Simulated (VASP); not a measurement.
Set up this calculation in VASP 6.6.1, as the native input.

| Item | Value |
| --- | --- |
| Task | single point |
| Functional | PBE |
| Potentials or basis | VASP PAW PBE potentials, release 64 (Co, Pd, O) |
| Cutoff | 520 eV |
| k mesh | 18 × 18 × 18 |
| Occupations | gaussian, width 0.1 eV |
| Spin | no spin polarisation |
| Dipole correction | no |
| Further INCAR settings | ALGO = Normal; EDIFF = 1e-07; NBANDS = 24 |

The structure of CoPdO2 lies in POSCAR:

```
CoPdO2
1.0
    1.4310570750      0.8262211875      5.9455726759
   -1.4310570750      0.8262211875      5.9455726759
    0.0000000000     -1.6524423749      5.9455726759
Co Pd O
1 1 2
Direct
    0.5000000000      0.5000000000      0.5000000000
    0.0000000000      0.0000000000      0.0000000000
    0.1128397895      0.1128397895      0.1128397895
    0.8871602105      0.8871602105      0.8871602105
```

One way to write it, as run:

INCAR

```
SYSTEM = CoPdO2
PREC = Accurate
ENCUT = 520
EDIFF = 1E-7
ISMEAR = 0
SIGMA = 0.1
LREAL = .False.
LASPH = .True.
NELM = 100
ALGO = Normal
ISIF = 2
LWAVE = .False.
LCHARG = .False.
GGA = PE
NBANDS = 24
```

KPOINTS

```
Automatic mesh
0
Gamma
  18 18 18
  0 0 0
```

Potentials or basis: VASP PAW PBE potentials, release 64 (Co, Pd, O).

Launch:

```console
$ cat potpaw_PBE.64/Co/POTCAR potpaw_PBE.64/Pd/POTCAR potpaw_PBE.64/O/POTCAR > POTCAR
$ mpirun -np 1 vasp_std > vasp.out
```

It gave:

```json
{
 "Pressure": "-0.1 GPa",
 "Largest force": "0.052 eV/Å",
 "Band gap on the k mesh": "zero (an odd number of electrons rules out a gap without spin polarisation)"
}
```

Caveat: an odd number of electrons without spin polarisation forces a metal; a magnetic or distorted state may lie lower; the run has no spin polarisation; semilocal functionals often make such compounds metallic where correlation or magnetic order opens a gap, which also shifts bond lengths.

It took 50 min on 1 thread of Intel Xeon 8259CL (shared host), peak memory 0.82 GiB.
